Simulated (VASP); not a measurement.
Here is a VASP 6.6.1 calculation.

The input POSCAR:

```
CsPbCl3
1.0
    5.6758069162      0.0000000000      0.0000000000
    0.0000000000      5.6758069162      0.0000000000
    0.0000000000      0.0000000000      5.5622907778
Cs Pb Cl
1 1 3
Direct
    0.0000000000      0.0000000000      0.0000000000
    0.5000000000      0.5000000000      0.5000000000
    0.0000000000      0.5000000000      0.5000000000
    0.5000000000      0.0000000000      0.5000000000
    0.5000000000      0.5000000000      0.0000000000
```

File INCAR.step1:

```
SYSTEM = CsPbCl3
ALGO = Normal ; EDIFF = 1E-4
ENCUT = 520 ; GGA = PE
ISMEAR = 0 ; LASPH = .True.
LCHARG = .False. ; LREAL = .False.
LWAVE = .True. ; NBANDS = 30
NELM = 80 ; PREC = Accurate
SIGMA = 0.02
```

Contents of INCAR.step2:

```
SYSTEM = CsPbCl3
ALGO = Normal ; EDIFF = 1E-7
ENCUT = 520 ; ISIF = 2
ISMEAR = 0 ; ISTART = 1
LASPH = .True. ; LCHARG = .False.
LMIXTAU = .True. ; LREAL = .False.
LWAVE = .False. ; METAGGA = R2SCAN
NBANDS = 30 ; NELM = 80
PREC = Accurate ; SIGMA = 0.02
```

File KPOINTS:

```
k-points
0
Gamma
  6 6 6
  0 0 0
```

Potentials or basis: VASP PAW PBE potentials, release 64 (Cs_sv, Pb_d, Cl).

Command:

```console
$ cat potpaw_PBE.64/Cs_sv/POTCAR potpaw_PBE.64/Pb_d/POTCAR potpaw_PBE.64/Cl/POTCAR > POTCAR
$ cp INCAR.step1 INCAR
$ mpirun -np 1 vasp_std > vasp.out
$ cp INCAR.step2 INCAR
$ mpirun -np 1 vasp_std > vasp.out
```

Q: Predict the pressure.

A: 0.5 GPa.

Q: What does it give for the band gap on the k mesh?

A: 2.33 eV.

Stress tensor (GPa, compression positive):
```
0.11 0.00 0.00
0.00 0.11 0.00
0.00 0.00 1.23
```

Caveat: the PAW data sets were made with another functional, which shifts forces and pressure a little; spin-orbit coupling is left out, which moves the levels of the heavy elements. A k mesh can miss the band edges.

Time and hardware: the r2SCAN single point behind this (5 atoms in its input) took 6.8 min (wall time) on one MPI rank of Intel Xeon Platinum 8488C (Sapphire Rapids). The host was shared, so the time is rough.
